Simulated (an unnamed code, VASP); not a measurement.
**ZnO: VASP beside the unnamed code**

```
Zn O
1.0
     3.23091    0.00000    0.00000
    -1.61545    2.79805    0.00000
     0.00000    0.00000    5.21561
Zn O
2 2
Direct
  0.33333 0.66667 0.00153
  0.66667 0.33333 0.50153
  0.33333 0.66667 0.38047
  0.66667 0.33333 0.88047
```

Change from the starting cell: polar distortion scaled by 1.00.

Alike in both runs: task single point; functional LDA; k mesh 9 × 9 × 6; no spin polarisation.

```csv
,VASP,unnamed code
version,VASP 6.6.1,unnamed code
potentials or method,"VASP PAW LDA potentials, release 64 (Zn, O_h)","scalar-relativistic, plane waves, PAW"
plane-wave cutoff (eV),1340,420
occupations,"gaussian, width 0.01 eV",fixed
valence electrons in the cell,36,36
```

```csv
,VASP,unnamed code,unnamed code less VASP
gap on the k mesh at the Fermi level (eV),0.75,0.73,-0.015
least direct gap on the mesh (eV),0.75,0.73,-0.015
pressure (GPa),-4.9,-5.8,-0.91
"traceless stress, the component that is largest in VASP (GPa)",0.10,0.09,-0.005
```

The unnamed code warns that its potentials were made for another functional, while VASP's fit it. LDA's correlation is that of Perdew and Zunger in VASP and of Perdew and Wang (1992) in the unnamed code.

How long it took:

|  | VASP | unnamed code |
| --- | --- | --- |
| wall time | not given | 2.3 s |
| run on | 1 core | 4 threads |
| processor | Intel Xeon Platinum 8259CL (Skylake/Cascade Lake) | Intel Xeon 6975P-C (Granite Rapids) |
| launch command | `mpirun -np 1 vasp_std > vasp.out` | `dft run input.yaml --threads 4 --pin off --max-ram 10240MiB --backend cpu --events-out ev --progress --plain --runs-dir out` |

Each run was timed once on a shared host, so it is rough. A time includes anything else that the run computed. The unnamed code was a development build.
